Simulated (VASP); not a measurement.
# HfB2 in VASP: further runs

The runs below take HfB2 through single point, relaxation of cell and atoms, with PBE.

All numbers are computed with VASP 6.6.1; they aren't measurements. Logs are shortened: lines on timing, memory, paths and dates and some standing lists are left out, and cuts for length are marked.

## Step 1: The cell of the first run

The typed cell holds 3 atoms: a = 3.147 Å, b = 3.147 Å, c = 3.488 Å, α = 90.00°, β = 90.00°, γ = 120.00°.

## Step 2: Single point, PBE

File INCAR:

```
SYSTEM = HfB2
PREC = Accurate
ENCUT = 500
EDIFF = 1E-6
ISMEAR = 0
SIGMA = 0.1
LREAL = .False.
LASPH = .True.
NELM = 120
ALGO = Normal
ISIF = 2
LWAVE = .False.
LCHARG = .False.
GGA = PE
NBANDS = 15
GGA_COMPAT = .False.
```

File KPOINTS:

```
regular mesh
0
Gamma
  9 9 4
  0 0 0
```

File POSCAR:

```
HfB2
1.0
    3.1465460844      0.0000000000      0.0000000000
   -1.5732730422      2.7249888433      0.0000000000
    0.0000000000      0.0000000000      3.4876242577
Hf B
1 2
Direct
    0.0000000000      0.0000000000      0.0000000000
    0.3333333333      0.6666666667      0.4999449865
    0.6666666667      0.3333333333      0.5000550135
```

Potentials or basis: VASP PAW PBE potentials, release 64 (Hf_pv, B).

Started as:

```console
$ cat potpaw_PBE.64/Hf_pv/POTCAR potpaw_PBE.64/B/POTCAR > POTCAR
$ mpirun -np 1 vasp_std > vasp.out
```

OUTCAR:

```text
SYSTEM = HfB2
   PREC = Accurate
   ENCUT = 500
   EDIFF = 1E-6
   ISMEAR = 0
   LREAL = .False.
   LASPH = .True.
   NELM = 120
   ISIF = 2
   GGA = PE

 ion  position               nearest neighbor table
   1  0.000  0.000  0.000-   2 2.52   3 2.52   3 2.52   2 2.52   3 2.52   2 2.52   3 2.52   2 2.52
                             3 2.52   2 2.52   3 2.52   2 2.52
   2  0.333  0.667  0.500-   3 1.82   3 1.82   3 1.82   1 2.52   1 2.52   1 2.52   1 2.52   1 2.52
                             1 2.52
   3  0.667  0.333  0.500-   2 1.82   2 1.82   2 1.82   1 2.52   1 2.52   1 2.52   1 2.52   1 2.52
                             1 2.52

  LATTYP: Found a hexagonal cell.
 ALAT       =     3.1465460844
 C/A-ratio  =     1.1083976411

  Lattice vectors:

 A1 = (   3.1465460844,   0.0000000000,   0.0000000000)
 A2 = (  -1.5732730422,   2.7249888433,   0.0000000000)
 A3 = (   0.0000000000,   0.0000000000,   3.4876242577)

Analysis of symmetry for initial positions (statically):
=====================================================================
 Subroutine PRICEL returns:
 Original cell was already a primitive cell.

 Routine SETGRP: Setting up the symmetry group for a
 hexagonal supercell.

 Subroutine GETGRP returns: Found 12 space group operations
 (whereof 12 operations were pure point group operations)
 out of a pool of 24 trial point group operations.

The static configuration has the point symmetry D_3d.

Analysis of symmetry for dynamics (positions and initial velocities):
=====================================================================
 Subroutine PRICEL returns:
 Original cell was already a primitive cell.

 Routine SETGRP: Setting up the symmetry group for a
 hexagonal supercell.

 Subroutine GETGRP returns: Found 12 space group operations
 (whereof 12 operations were pure point group operations)
 out of a pool of 24 trial point group operations.

The dynamic configuration has the point symmetry D_3d.

 Subroutine INISYM returns: Found 12 space group operations
 (whereof 12 operations are pure point group operations),
 and found     1 'primitive' translations

----------------------------------------------------------------------------------------

                                     Primitive cell

  volume of cell :      29.9039

  direct lattice vectors                    reciprocal lattice vectors
     3.146546084  0.000000000  0.000000000     0.317808789  0.183486990  0.000000000
    -1.573273042  2.724988843  0.000000000     0.000000000  0.366973980  0.000000000
     0.000000000  0.000000000  3.487624258     0.000000000  0.000000000  0.286728135

  length of vectors
     3.146546084  3.146546084  3.487624258     0.366973980  0.366973980  0.286728135

  position of ions in fractional coordinates (direct lattice)
     0.000000000  0.000000000  0.000000000
     0.333333333  0.666666667  0.499944986
     0.666666667  0.333333333  0.500055014

  ion indices of the primitive-cell ions
   primitive index   ion index
                 1           1
                 2           2
                 3           3

----------------------------------------------------------------------------------------

 KPOINTS: regular mesh

Automatic generation of k-mesh.
 Grid dimensions read from file:
 generate k-points for:    9    9    4

 Generating k-lattice:

  Cartesian coordinates                     Fractional coordinates (reciprocal lattice)
     0.035312088  0.020387443  0.000000000     0.111111111  0.000000000  0.000000000
     0.000000000  0.040774887  0.000000000     0.000000000  0.111111111  0.000000000
     0.000000000  0.000000000  0.071682034     0.000000000  0.000000000  0.250000000

  Length of vectors
     0.040774887  0.040774887  0.071682034

  Shift w.r.t. Gamma in fractional coordinates (k-lattice)
     0.000000000  0.000000000  0.000000000

 Subroutine IBZKPT returns following result:
 ===========================================

 Found     43 irreducible k-points:

 Following reciprocal coordinates:
            Coordinates               Weight
  0.000000  0.000000  0.000000      1.000000
  0.111111 -0.000000  0.000000      6.000000
  0.222222 -0.000000  0.000000      6.000000
  0.333333 -0.000000  0.000000      6.000000
  0.444444 -0.000000  0.000000      6.000000
  0.111111  0.111111  0.000000      6.000000
[... 16 lines left out ...]
  0.222222  0.111111  0.250000     12.000000
 -0.111111  0.333333  0.250000     12.000000
 [... further k-points ...]
   k-points           NKPTS =     43   k-points in BZ     NKDIM =     43   number of bands    NBANDS=     15
   number of dos      NEDOS =    301   number of ions     NIONS =      3
   total plane-waves  NPLWV =  16128
   dimension x,y,z NGX =    24 NGY =   24 NGZ =   28
   dimension x,y,z NGXF=    48 NGYF=   48 NGZF=   56
   ions per type =               1   2
   NGX,Y,Z   is equivalent  to a cutoff of  12.68, 12.68, 13.35 a.u.
   NGXF,Y,Z  is equivalent  to a cutoff of  25.36, 25.36, 26.69 a.u.
 SYSTEM =  HfB2
   PREC   = accura    normal or accurate (medium, high low for compatibility)
   ISTART =      0    job   : 0-new  1-cont  2-samecut
   ICHARG =      2    charge: 1-file 2-atom 10-const
   ISPIN  =      1    spin polarized calculation?
   LNONCOLLINEAR =      F non collinear calculations
   LSORBIT =      F    spin-orbit coupling
   LASPH  =      T    aspherical Exc in radial PAW
   ENCUT  =  500.0 eV  36.75 Ry    6.06 a.u.   5.74  5.74  6.36*2*pi/ulx,y,z
   NELM   =    120;   NELMIN=  2; NELMDL= -5     # of ELM steps
   EDIFF  = 0.1E-05   stopping-criterion for ELM
   LREAL  =      F    real-space projection
   EDIFFG = 0.1E-04   stopping-criterion for IOM
   NSW    =      0    number of steps for IOM
   IBRION =     -1    ionic relax: 0-MD 1-quasi-New 2-CG
   NFREE  =      0    steps in history (QN), initial steepest desc. (CG)
   ISIF   =      2    stress and relaxation
   ISYM   =      2    0-nonsym 1-usesym 2-fastsym
   POTIM  = 0.5000    time-step for ionic-motion
   TEBEG  =    0.0;   TEEND  =   0.0 temperature during run
   PSTRESS=    0.0 pullay stress
   NELECT =      16.0000    total number of electrons
   NUPDOWN=      -1.0000    fix difference up-down
   EMIN   =  10.00;   EMAX   =-10.00  energy-range for DOS
   EFERMI =   0.00;   METHOD = LEGACY
   ISMEAR =     0;   SIGMA  =   0.10  broadening in eV -4-tet -1-fermi 0-gaus
   EFERMI_NEDOS =   21; number of points for ismear=-14 and -15
   IALGO  =     38    algorithm
   IMIX   =      4    mixing-type and parameters
     AMIX     =   0.40;   BMIX     =  1.00
     AMIX_MAG =   1.60;   BMIX_MAG =  1.00
  volume/ion in A,a.u.               =       9.97        67.27
  Fermi-wavevector in a.u.,A,eV,Ry     =   1.329042  2.511525 24.032681  1.766352
  Thomas-Fermi vector in A             =   2.458234
   LORBIT       =      0    0 simple, 1 ext, 2 COOP (PROOUT), +10 PAW based schemes
   GGA     = PE    functional components
   LHFCALC =     F    Hartree Fock is set to
   AEXX    =    0.0000 exact exchange contribution
   IVDW    =     0    specifies the selected vdW correction
   LEPSILON=     F    determine dielectric tensor
   LRPA    =     F    only Hartree local field effects (RPA)
 non-spin polarized calculation
 Gauss-broadening in eV      SIGMA  =   0.10
  energy-cutoff  :      500.00
  volume of cell :       29.90
 maximum number of plane-waves:       772
 NGX is ok and might be reduce to    24
   NGX = 11   NGY = 11   NGZ = 13

 number of electron      15.9999997 magnetization

 Free energy of the ion-electron system (eV)
  ---------------------------------------------------
  ext. energy  EPLUGINS =         0.00000000
  ---------------------------------------------------
  free energy    TOTEN  =       -26.35002183 eV

  energy without entropy =      -26.34536163  energy(sigma->0) =      -26.34769173

 E-fermi :   7.5594     XC(G=0): -12.5669

 val. band max:        7.5141996267   @ k =   0.1111   0.1111   0.2500
 cond. band min:       7.6043026856   @ k =   0.2222   0.2222   0.0000
 fundamental gap:      0.0901030589
 Fermi energy:         7.5594105596

 k-point     1 :       0.0000    0.0000    0.0000
  band No.  band energies     occupation
      1     -23.0191      2.00000
      2     -22.5442      2.00000
      3     -22.5442      2.00000
      4      -6.0948      2.00000
      5       4.6319      2.00000
      6       4.7363      2.00000
      7       4.7363      2.00000
      8       4.8336      2.00000
      9      11.6210      0.00000
     10      11.6210      0.00000
     11      12.2431      0.00000
     12      12.2431      0.00000
     13      12.5621      0.00000
     14      12.5930      0.00000
     15      12.5930      0.00000

 k-point     2 :       0.1111   -0.0000    0.0000
  band No.  band energies     occupation
      1     -23.0041      2.00000
      2     -22.6366      2.00000
      3     -22.5647      2.00000
      4      -5.8314      2.00000
      5       4.0146      2.00000
      6       4.6172      2.00000
      7       4.7159      2.00000
      8       4.8895      2.00000
      9      10.7346      0.00000
     10      11.4150      0.00000
     11      11.4410      0.00000
     12      11.9037      0.00000
     13      13.2948      0.00000
     14      13.7203      0.00000
     15      14.1958      0.00000
[... 365 lines left out ...]
      3     -22.6703      2.00000
      4      -3.8264      2.00000
      5       1.5133      2.00000
      6       2.6423      2.00000
      7       3.7237      2.00000
      8       6.1118      2.00000
      9       8.4474      0.00000
     10      11.3929      0.00000
     11      12.7201      0.00000
     12      13.1367      0.00000
     13      13.9577      0.00000
     14      15.3193      0.00000
     15      17.2035      0.00000

 k-point    24 :      -0.1111    0.3333    0.2500
  band No.  band energies     occupation
      1     -23.0604      2.00000
      2     -22.9865      2.00000
      3     -22.6703      2.00000
      4      -3.8264      2.00000
      5       1.5135      2.00000
      6       2.6423      2.00000
      7       3.7237      2.00000
      8       6.1107      2.00000
      9       8.4485      0.00000
     10      11.3938      0.00000
     11      12.7196      0.00000
     12      13.1356      0.00000
     13      13.9585      0.00000
     14      15.3197      0.00000
     15      17.2036      0.00000

 [... further k-points ...]

------------------------ aborting loop because EDIFF is reached ----------------------------------------

  FORCE on cell =-STRESS in cart. coord.  units (eV):
  Direction    XX          YY          ZZ          XY          YZ          ZX
  --------------------------------------------------------------------------------------
  -------------------------------------------------------------------------------------
  Total       -0.0765882     -0.0765882     -0.0318156      0.0000000      0.0000000      0.0000000
  in kB       -4.1033984     -4.1033984     -1.7045967      0.0000000      0.0000000      0.0000000
  external PRESSURE =      -3.3037978 kB  Pullay stress =       0.0000000 kB

 VOLUME and BASIS-vectors are now :
 -----------------------------------------------------------------------------
  energy-cutoff  :      500.00
  volume of cell :       29.90
      direct lattice vectors                 reciprocal lattice vectors
     3.146546084  0.000000000  0.000000000     0.317808789  0.183486990  0.000000000
    -1.573273042  2.724988843  0.000000000     0.000000000  0.366973980  0.000000000
     0.000000000  0.000000000  3.487624258     0.000000000  0.000000000  0.286728135

 POSITION                                       TOTAL-FORCE (eV/Angst)
 -----------------------------------------------------------------------------------
      0.00000      0.00000      0.00000         0.000000      0.000000     -0.000000
     -0.00000      1.81666      1.74362         0.000000     -0.000000      0.001078
      1.57327      0.90833      1.74400        -0.000000      0.000000     -0.001078
 -----------------------------------------------------------------------------------
    total drift:                               -0.000000      0.000000      0.000000

  FREE ENERGIE OF THE ION-ELECTRON SYSTEM (eV)
  ---------------------------------------------------
  free  energy   TOTEN  =       -26.3500218272 eV

  energy  without entropy=      -26.3453616260  energy(sigma->0) =      -26.34769173
```

It took 18 s on 1 thread of Intel Xeon (Emerald Rapids), shared host; peak memory 0.15 GiB.

Results:

* Free energy: -26.3500 eV
* Pressure: -0.3 GPa
* Band gap on the k mesh: zero (bands 8 and 9 overlap by 0.43 eV)

Stress tensor (GPa, compression positive):
```
-0.41  0.00  0.00
 0.00 -0.41  0.00
 0.00  0.00 -0.17
```

Caveat: the k points lie up to 0.45 Å⁻¹ apart; spin-orbit coupling is left out, which moves the levels of the heavy elements.

## Step 3: Relaxation of cell and atoms, PBE

File INCAR:

```
PREC = Accurate
ENCUT = 500
EDIFF = 1E-7
ISMEAR = 0
SIGMA = 0.1
LREAL = False
LASPH = True
NELM = 120
ALGO = Normal
ISIF = 3
LWAVE = False
LCHARG = False
GGA = PE
IBRION = 2
NSW = 90
EDIFFG = -0.04
GGA_COMPAT = False
NELMIN = 4
```

File KPOINTS:

```
Automatic mesh
0
Gamma
  6 6 6
```

File POSCAR:

```
HfB2
1.0
    3.1465460844      0.0000000000      0.0000000000
   -1.5732730422      2.7249888433      0.0000000000
    0.0000000000      0.0000000000      3.4876242577
Hf B
1 2
Direct
    0.0000000000      0.0000000000      0.0000000000
    0.3333333333      0.6666666667      0.5000000000
    0.6666666667      0.3333333333      0.5000000000
```

Potentials or basis: VASP PAW PBE potentials, release 64 (Hf_pv, B).

Started as:

```console
$ cat potpaw_PBE.64/Hf_pv/POTCAR potpaw_PBE.64/B/POTCAR > POTCAR
$ mpirun -np 1 vasp_std > vasp.out
```

OUTCAR:

```text
PREC = Accurate
   ENCUT = 500
   EDIFF = 1E-7
   ISMEAR = 0
   LREAL = False
   LASPH = True
   NELM = 120
   ISIF = 3
   GGA = PE
   IBRION = 2
   NSW = 90
   EDIFFG = -0.04
   NELMIN = 4

 ion  position               nearest neighbor table
   1  0.000  0.000  0.000-   2 2.52   3 2.52   2 2.52   3 2.52   3 2.52   3 2.52   2 2.52   2 2.52
                             3 2.52   3 2.52   2 2.52   2 2.52
   2  0.333  0.667  0.500-   3 1.82   3 1.82   3 1.82   1 2.52   1 2.52   1 2.52   1 2.52   1 2.52
                             1 2.52
   3  0.667  0.333  0.500-   2 1.82   2 1.82   2 1.82   1 2.52   1 2.52   1 2.52   1 2.52   1 2.52
[... 611 lines left out ...]
  -------------------------------------------------------------------------------------
  Total        0.0738392      0.0738392      0.0671769      0.0000000     -0.0000000     -0.0000000
  in kB        3.9702197      3.9702197      3.6119976      0.0000000     -0.0000000     -0.0000000
  external PRESSURE =       3.8508123 kB  Pullay stress =       0.0000000 kB

 VOLUME and BASIS-vectors are now :
 -----------------------------------------------------------------------------
  energy-cutoff  :      500.00
  volume of cell :       29.80
      direct lattice vectors                 reciprocal lattice vectors
     3.148891685  0.000000000 -0.000000000     0.317572054  0.183350311  0.000000000
    -1.574445843  2.727020193  0.000000000     0.000000000  0.366700622  0.000000000
    -0.000000000 -0.000000000  3.470059144     0.000000000 -0.000000000  0.288179526

 POSITION                                       TOTAL-FORCE (eV/Angst)
 -----------------------------------------------------------------------------------
     -0.00000     -0.00000      0.00000         0.000000      0.000000      0.000000
     -0.00000      1.81801      1.73503        -0.000000      0.000000      0.000000
      1.57445      0.90901      1.73503         0.000000     -0.000000     -0.000000
 -----------------------------------------------------------------------------------
    total drift:                               -0.000000      0.000000      0.000000

  FREE ENERGIE OF THE ION-ELECTRON SYSTEM (eV)
  ---------------------------------------------------
  free  energy   TOTEN  =       -26.3462739817 eV

  energy  without entropy=      -26.3415729020  energy(sigma->0) =      -26.34392344

 reached required accuracy - stopping structural energy minimisation
```

It took 14 s on 1 thread of Intel Xeon 8481C, shared host; peak memory 0.15 GiB.

What came out:

- Free energy: -26.3463 eV
- Relaxed volume: 9.93 Å³/atom
- Relaxed cell: a = 3.149 Å, b = 3.149 Å, c = 3.470 Å, α = 90.00°, β = 90.00°, γ = 120.00°
- Space group after relaxing (to 0.1 Å): P6/mmm (No. 191)
- Energy gained by relaxing: 0.2 meV/atom
- Ionic steps: 2
- Pressure after relaxing: 0.4 GPa
- Band gap on the k mesh: zero (bands 8 and 9 overlap by 1.08 eV)

Step by step:
```tsv
step	energy change (eV)	largest force (eV/Å)	pressure (GPa)	volume (Å³)
1	0.0000	0.0000	-0.39	29.90
2	-0.0007	0.0000	0.39	29.80
```

Final structure:
```
CELL_PARAMETERS angstrom
3.14889 0.00000 0.00000
-1.57445 2.72702 0.00000
0.00000 0.00000 3.47006
ATOMIC_POSITIONS crystal
Hf 0.00000 0.00000 0.00000
B 0.33333 0.66667 0.50000
B 0.66667 0.33333 0.50000
```

Caveat: the k points lie up to 0.38 Å⁻¹ apart in the final cell, too coarse for converged energies and pressures of a metal; spin-orbit coupling is left out, which moves the levels of the heavy elements.

The gap in the log of VASP goes by the Fermi energy; the results here count the filled bands.